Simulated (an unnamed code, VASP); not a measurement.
**Se: VASP beside the unnamed code**

Contents of INCAR:

```
PREC = Accurate
ENCUT = 520
EDIFF = 1E-6
ISMEAR = -1
SIGMA = 0.01
LREAL = F
LASPH = T
NELM = 100
ALGO = Normal
ISIF = 2
LWAVE = F
LCHARG = F
GGA = PE
NBANDS = 27
```

Contents of KPOINTS:

```
regular mesh
0
Gamma
  6 6 6
```

POSCAR

```
Se
1.0
    5.6809998619      3.2799267995      1.4468034000
   -5.6809998619      3.2799267995      1.4468034000
    0.0000000000     -6.5598535991      1.4468034000
Se
6
Direct
    0.2806600000      0.1625100000      0.9181800000
    0.9181800000      0.2806600000      0.1625100000
    0.1625100000      0.9181800000      0.2806600000
    0.7193400000      0.8374900000      0.0818200000
    0.0818200000      0.7193400000      0.8374900000
    0.8374900000      0.0818200000      0.7193400000
```

Input for the unnamed code:

```yaml
crystal:
  lattice:
    - [5.6809998619, 3.2799267995, 1.4468034]
    - [-5.6809998619, 3.2799267995, 1.4468034]
    - [0.0, -6.5598535991, 1.4468034]
  atoms:
    - { symbol: Se, position: [0.28066, 0.16251, 0.91818] }
    - { symbol: Se, position: [0.91818, 0.28066, 0.16251] }
    - { symbol: Se, position: [0.16251, 0.91818, 0.28066] }
    - { symbol: Se, position: [0.71934, 0.83749, 0.08182] }
    - { symbol: Se, position: [0.08182, 0.71934, 0.83749] }
    - { symbol: Se, position: [0.83749, 0.08182, 0.71934] }
kpoints:
  mp_grid: { grid: [6, 6, 6] }
  band_path:
    path:
      - [0.0, 0.0, 0.0]
      - [0.5, 0.0, 0.0]
      - [0.5, -0.5, 0.5]
      - [0.1990961096, -0.8009038904, 0.1990961096]
      - [0.1990961096, 0.1990961096, 0.1990961096]
      - [0.0, 0.0, 0.0]
      - [0.5, -0.5, 0.0]
    npoints: 5
scf:
  occupations: { method: fermi_dirac, width: 0.01 }
hamiltonian:
  xc: pbe
  pseudopotentials: { kind: all_electron, lapw: { basis_error: 0.001 } }
output:
  forces: true
  stress: true
  eigenvalues: true
```

Change from the starting cell: zz strain of -2 %.

Alike in both runs: task single point; functional PBE; k mesh 6 × 6 × 6; occupations fermi-dirac, width 0.01 eV; no spin polarisation.

|  | VASP | unnamed code |
| --- | --- | --- |
| version | VASP 6.6.1 | unnamed code |
| potentials or method | VASP PAW PBE potentials, release 64 (Se), cutoff 520 eV | all-electron LAPW, scalar-relativistic |

|  | VASP | unnamed code | unnamed code less VASP |
| --- | --- | --- | --- |
| gap on the k mesh at the Fermi level (eV) | 1.10 | 1.11 | +0.013 |
| pressure (GPa) | 3.6 | 3.5 | -0.16 |
| traceless stress, the component that is largest in VASP (GPa) | -0.33 | -0.27 | +0.060 |
| rms of the force components (eV/Å) | 0.375 | 0.349 | -0.0262 |

Atom by atom the forces differ by 0.026 eV/Å (rms over components). The unnamed code ran all-electron here, and VASP with PAW potentials.

Time and hardware:

- unnamed code: 56 s of wall time on 2 threads of an Intel Xeon 6975P-C (Granite Rapids), started by `dft run input.yaml --threads 2 --pin off --max-ram 6144MiB --backend cpu --events-out ev --progress --plain --runs-dir out`.

Each time is that of a single run on a host shared with other jobs, which can slow it. A run may also have computed things that aren't shown. The unnamed code was a development build.
